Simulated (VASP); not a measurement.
# NbAl4Ga2 (P-3m1) in VASP: single point with PBE

Aim: the single point of NbAl4Ga2 with PBE.

Everything below comes from runs of VASP 6.6.1. Logs are shortened: lines on timing, memory, paths and dates and some standing lists are left out, and cuts for length are marked.

## (1) The cell of the first run

Symmetry: P-3m1, No. 164, trigonal system. Conventional cell: a = 4.513 Å, b = 4.513 Å, c = 7.987 Å, α = 90.00°, β = 90.00°, γ = 120.00°. Within 3.3 Å of Al (site symmetry 3m) lie 4 Al at 2.53 to 2.77 Å and 1 Nb at 2.73 Å and 3 Ga at 3.15 Å. Al (site symmetry 3m) has 4 Ga at 2.74 to 2.77 Å and 3 Al at 2.77 Å and 3 Nb at 3.17 Å within 3.6 Å. Within 3.6 Å of Nb (site symmetry -3m) lie 8 Al at 2.73 to 3.17 Å and 6 Ga at 2.78 Å. Within 3.6 Å of Ga (site symmetry 3m) lie 7 Al at 2.74 to 3.15 Å and 3 Nb at 2.78 Å and 3 Ga at 3.24 Å.

The cell was generated, and may not be a known phase.

## (2) Single point, PBE

The input, INCAR:

```
  ALGO = Normal
  EDIFF = 1E-6
  ENCUT = 500
  GGA = PE
  GGA_COMPAT = F
  ISIF = 2
  ISMEAR = 0
  LASPH = T
  LCHARG = F
  LREAL = F
  LWAVE = F
  NBANDS = 34
  NELM = 120
  PREC = Accurate
  SIGMA = 0.2
```

The input, KPOINTS:

```
k-points
0
Gamma
  4 4 3
```

The input, POSCAR:

```
NbAl4Ga2
1.0
    4.5132288232      0.0000000027      0.0000000000
   -2.2566144140      3.9085708126      0.0000000000
    0.0000000000      0.0000000000      7.9870550551
Al Nb Ga
4 1 2
Direct
    0.0000000000      0.0000000000      0.3418129372
    0.0000000000      0.0000000000      0.6581870628
    0.3333333333      0.6666666667      0.7748280152
    0.6666666667      0.3333333333      0.2251719848
    0.0000000000      0.0000000000      0.0000000000
    0.3333333333      0.6666666667      0.1210408256
    0.6666666667      0.3333333333      0.8789591744
```

Potentials or basis: VASP PAW PBE potentials, release 64 (Al, Nb_sv, Ga_d).

On the command line:

```
> cat potpaw_PBE.64/Al/POTCAR potpaw_PBE.64/Nb_sv/POTCAR potpaw_PBE.64/Ga_d/POTCAR > POTCAR
> mpirun -np 1 vasp_std > vasp.out
```

OUTCAR:

```text
EDIFF = 1E-6
   ENCUT = 500
   GGA = PE
   ISIF = 2
   ISMEAR = 0
   LASPH = T
   LREAL = F
   NELM = 120
   PREC = Accurate

 ion  position               nearest neighbor table
   1  0.000  0.000  0.342-   2 2.53   5 2.73   4 2.77   4 2.77   4 2.77
   2  0.000  0.000  0.658-   1 2.53   5 2.73   3 2.77   3 2.77   3 2.77
   3  0.333  0.667  0.775-   7 2.74   7 2.74   7 2.74   6 2.77   2 2.77   2 2.77   2 2.77   5 3.17
                             5 3.17   5 3.17
   4  0.667  0.333  0.225-   6 2.74   6 2.74   6 2.74   7 2.77   1 2.77   1 2.77   1 2.77   5 3.17
                             5 3.17   5 3.17
   5  0.000  0.000  0.000-   1 2.73   2 2.73   6 2.78   7 2.78   7 2.78   6 2.78   7 2.78   6 2.78
                             3 3.17   4 3.17   3 3.17   4 3.17   4 3.17   3 3.17
   6  0.333  0.667  0.121-   4 2.74   4 2.74   4 2.74   3 2.77   5 2.78   5 2.78   5 2.78
   7  0.667  0.333  0.879-   3 2.74   3 2.74   3 2.74   4 2.77   5 2.78   5 2.78   5 2.78

  LATTYP: Found a hexagonal cell.
 ALAT       =     4.5132288232
 C/A-ratio  =     1.7696986721

  Lattice vectors:

 A1 = (   4.5132288232,   0.0000000027,   0.0000000000)
 A2 = (  -2.2566144140,   3.9085708126,   0.0000000000)
 A3 = (   0.0000000000,   0.0000000000,   7.9870550551)

Analysis of symmetry for initial positions (statically):
=====================================================================
 Subroutine PRICEL returns:
 Original cell was already a primitive cell.

 Routine SETGRP: Setting up the symmetry group for a
 hexagonal supercell.

 Subroutine GETGRP returns: Found 12 space group operations
 (whereof 12 operations were pure point group operations)
 out of a pool of 24 trial point group operations.

The static configuration has the point symmetry D_3d.

Analysis of symmetry for dynamics (positions and initial velocities):
=====================================================================
 Subroutine PRICEL returns:
 Original cell was already a primitive cell.

 Routine SETGRP: Setting up the symmetry group for a
 hexagonal supercell.

 Subroutine GETGRP returns: Found 12 space group operations
 (whereof 12 operations were pure point group operations)
 out of a pool of 24 trial point group operations.

The dynamic configuration has the point symmetry D_3d.

 Subroutine INISYM returns: Found 12 space group operations
 (whereof 12 operations are pure point group operations),
 and found     1 'primitive' translations
[... 91 lines left out ...]
   EDIFFG = 0.1E-04   stopping-criterion for IOM
   NSW    =      0    number of steps for IOM
   IBRION =     -1    ionic relax: 0-MD 1-quasi-New 2-CG
   NFREE  =      0    steps in history (QN), initial steepest desc. (CG)
   ISIF   =      2    stress and relaxation
   ISYM   =      2    0-nonsym 1-usesym 2-fastsym
   POTIM  = 0.5000    time-step for ionic-motion
   TEBEG  =    0.0;   TEEND  =   0.0 temperature during run
   PSTRESS=    0.0 pullay stress
   NELECT =      51.0000    total number of electrons
   NUPDOWN=      -1.0000    fix difference up-down
   EMIN   =  10.00;   EMAX   =-10.00  energy-range for DOS
   EFERMI =   0.00;   METHOD = LEGACY
   ISMEAR =     0;   SIGMA  =   0.20  broadening in eV -4-tet -1-fermi 0-gaus
   EFERMI_NEDOS =   21; number of points for ismear=-14 and -15
   IALGO  =     38    algorithm
   IMIX   =      4    mixing-type and parameters
     AMIX     =   0.40;   BMIX     =  1.00
     AMIX_MAG =   1.60;   BMIX_MAG =  1.00
  volume/ion in A,a.u.               =      20.13       135.83
  Fermi-wavevector in a.u.,A,eV,Ry     =   1.166722  2.204786 18.520812  1.361241
  Thomas-Fermi vector in A             =   2.303232
   LORBIT       =      0    0 simple, 1 ext, 2 COOP (PROOUT), +10 PAW based schemes
   GGA     = PE    functional components
   LHFCALC =     F    Hartree Fock is set to
   AEXX    =    0.0000 exact exchange contribution
   IVDW    =     0    specifies the selected vdW correction
   LEPSILON=     F    determine dielectric tensor
   LRPA    =     F    only Hartree local field effects (RPA)
 non-spin polarized calculation
 Gauss-broadening in eV      SIGMA  =   0.20
  energy-cutoff  :      500.00
  volume of cell :      140.89
 maximum number of plane-waves:      3599
 NGX is ok and might be reduce to    36

 number of electron      51.0000001 magnetization

 Free energy of the ion-electron system (eV)
  ---------------------------------------------------
  ext. energy  EPLUGINS =         0.00000000
  ---------------------------------------------------
  free energy    TOTEN  =       -29.52164227 eV

  energy without entropy =      -29.40154808  energy(sigma->0) =      -29.46159517

 E-fermi :   6.1277     XC(G=0):  -9.9505

 val. band max:        6.1179979319   @ k =   0.5000   0.0000   0.3333
 cond. band min:       6.1282280657   @ k =   0.5000   0.0000   0.0000
 fundamental gap:      0.0102301338
 Fermi energy:         6.1277401520

 k-point     1 :       0.0000    0.0000    0.0000
  band No.  band energies     occupation
      1     -48.7079      2.00000
      2     -24.8967      2.00000
      3     -24.8006      2.00000
      4     -24.8006      2.00000
      5      -8.8019      2.00000
      6      -8.7840      2.00000
[... 322 lines left out ...]
     33       9.8149      0.00000
     34      10.2297      0.00000

------------------------ aborting loop because EDIFF is reached ----------------------------------------

  FORCE on cell =-STRESS in cart. coord.  units (eV):
  Direction    XX          YY          ZZ          XY          YZ          ZX
  --------------------------------------------------------------------------------------
  -------------------------------------------------------------------------------------
  Total        0.2586601      0.2586601      0.5523029     -0.0000000      0.0000000     -0.0000000
  in kB        2.9413584      2.9413584      6.2805243     -0.0000000      0.0000000     -0.0000000
  external PRESSURE =       4.0544137 kB  Pullay stress =       0.0000000 kB

 VOLUME and BASIS-vectors are now :
 -----------------------------------------------------------------------------
  energy-cutoff  :      500.00
  volume of cell :      140.89
      direct lattice vectors                 reciprocal lattice vectors
     4.513228823  0.000000003  0.000000000     0.221570862  0.127923997  0.000000000
    -2.256614414  3.908570813  0.000000000    -0.000000000  0.255847993  0.000000000
     0.000000000  0.000000000  7.987055055     0.000000000  0.000000000  0.125202593

 POSITION                                       TOTAL-FORCE (eV/Angst)
 -----------------------------------------------------------------------------------
      0.00000      0.00000      2.73008        -0.000000     -0.000000      0.019102
      0.00000      0.00000      5.25698        -0.000000      0.000000     -0.019102
     -0.00000      2.60571      6.18859         0.000000      0.000000     -0.011988
      2.25661      1.30286      1.79846        -0.000000      0.000000      0.011988
      0.00000      0.00000      0.00000        -0.000000     -0.000000     -0.000000
     -0.00000      2.60571      0.96676         0.000000     -0.000000      0.039619
      2.25661      1.30286      7.02030        -0.000000     -0.000000     -0.039619
 -----------------------------------------------------------------------------------
    total drift:                               -0.000000      0.000000      0.000000

  FREE ENERGIE OF THE ION-ELECTRON SYSTEM (eV)
  ---------------------------------------------------
  free  energy   TOTEN  =       -29.5216422699 eV

  energy  without entropy=      -29.4015480754  energy(sigma->0) =      -29.46159517
```

OSZICAR:

```text
N       E                     dE             d eps       ncg     rms          rms(c)
DAV:   1     0.407206549950E+03    0.40721E+03   -0.22242E+04   646   0.179E+03
DAV:   2     0.237555777580E+02   -0.38345E+03   -0.37203E+03   628   0.507E+02
DAV:   3    -0.263102671473E+02   -0.50066E+02   -0.48622E+02   824   0.148E+02
DAV:   4    -0.302433523155E+02   -0.39331E+01   -0.37888E+01  1096   0.348E+01
DAV:   5    -0.304601708148E+02   -0.21682E+00   -0.21563E+00   832   0.671E+00    0.730E+00
DAV:   6    -0.297558902239E+02    0.70428E+00   -0.29119E+00   928   0.976E+00    0.298E+00
DAV:   7    -0.296890310201E+02    0.66859E-01   -0.18348E+00   960   0.531E+00    0.275E+00
DAV:   8    -0.295230622870E+02    0.16597E+00   -0.41946E-01   848   0.325E+00    0.871E-01
DAV:   9    -0.295227271293E+02    0.33516E-03   -0.87634E-02   920   0.129E+00    0.413E-01
DAV:  10    -0.295215266591E+02    0.12005E-02   -0.11250E-02   790   0.673E-01    0.141E-01
DAV:  11    -0.295216457690E+02   -0.11911E-03   -0.96797E-04   976   0.226E-01    0.412E-02
DAV:  12    -0.295216358018E+02    0.99672E-05   -0.14733E-04   782   0.715E-02    0.259E-02
DAV:  13    -0.295216427735E+02   -0.69717E-05   -0.18570E-05   720   0.238E-02    0.594E-03
DAV:  14    -0.295216422699E+02    0.50358E-06   -0.56935E-06   686   0.132E-02
   1 F= -.29521642E+02 E0= -.29461595E+02  d E =-.120094E+00
```

Run time: 49 s. Hardware: 1 thread of Intel Xeon 8481C, shared host; peak memory 0.27 GiB.

What came out:

```
Free energy            : -29.5216 eV
Pressure               : 0.4 GPa
Largest force          : 0.040 eV/Å
Band gap on the k mesh : zero (an odd number of electrons rules out a gap without spin polarisation)
```

Forces on the atoms (eV/Å):
```
Al   0.000  0.000  0.019
Al   0.000  0.000 -0.019
Al   0.000  0.000 -0.012
Al   0.000  0.000  0.012
Nb   0.000  0.000  0.000
Ga   0.000  0.000  0.040
Ga   0.000  0.000 -0.040
```

Levels at points of the mesh, in eV from the Fermi level:
| k point | band 24 | band 25 | band 26 | band 27 | band 28 | band 29 |
| --- | --- | --- | --- | --- | --- | --- |
| (0.00, 0.00, 0.00) | -0.08 | -0.08 | -0.08 | 0.43 | 0.72 | 0.72 |
| (0.50, 0.00, 0.00) | -0.76 | -0.53 | -0.07 | 0.00 | 0.88 | 1.27 |

Caveat: the k points lie up to 0.40 Å⁻¹ apart, too coarse for converged energies and pressures of a metal.
